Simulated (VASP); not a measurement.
## C11O: single point with PBE+D3(BJ)

System: C11O, a slab with vacuum.

```
C O
1.0
     3.64732    0.00000    0.00000
    -1.66588    3.93102    0.00000
     0.00000    0.00000   23.18096
C O
11 1
Direct
  0.50018 0.33339 0.17256
  0.49982 0.66661 0.17256
  0.50018 0.83339 0.22572
  0.49982 0.16661 0.22572
  0.50002 0.33532 0.27887
  0.49998 0.66468 0.27887
  0.50013 0.83665 0.33226
  0.49987 0.16335 0.33226
  0.49976 0.35443 0.38096
  0.50024 0.64557 0.38096
  0.49976 0.60443 0.54704
  0.49976 0.60443 0.49743
```

| Quantity | Value |
| --- | --- |
| Program | VASP 6.6.1 |
| Task | single point |
| Functional | PBE |
| Dispersion | D3(BJ) |
| Potentials or basis | VASP PAW PBE potentials, release 64 (C, O) |
| Cutoff | 520 eV |
| k mesh | 8 × 7 × 1 |
| Occupations | gaussian, width 0.05 eV |
| Spin | no spin polarisation |
| Dipole correction | yes |
| Further INCAR settings | ALGO = Normal; EDIFF = 1e-06; NBANDS = 37 |

| Property | Result |
| --- | --- |
| Largest force | 6.780 eV/Å |
| Band gap on the k mesh | zero (bands 25 and 26 overlap by 0.74 eV) |
| Dispersion energy per atom | -0.108 eV |

Forces in eV/Å, atoms in the order of the input:
```
C   -2.627  6.147  1.134
C    2.627 -6.147  1.135
C   -0.161  0.385 -1.176
C    0.157 -0.377 -1.177
C    0.014 -0.025 -0.016
C   -0.003 -0.002 -0.006
C   -0.013  0.029  0.019
C   -0.017  0.042 -0.041
C    0.063 -0.152 -0.091
C   -0.005  0.017 -0.343
C    0.003 -0.007 -0.636
O   -0.039  0.089  1.198
```

Levels at points of the mesh, in eV from the Fermi level:
```
           k point  band 21  band 22  band 23  band 24  band 25  band 26  band 27  band 28  band 29  band 30
(0.00, 0.00, 0.00)    -1.93    -1.45    -1.38    -1.32     0.63     0.69     1.27     1.75     2.21     3.24
(0.50, 0.00, 0.00)    -2.73    -1.64    -1.07    -0.74     0.08     1.12     1.30     1.93     2.06     2.30
```

Wall time 14 min on 1 thread of Intel(R) Xeon(R) 6975P-C (Granite Rapids), with other jobs on the host, peak memory 0.54 GiB.
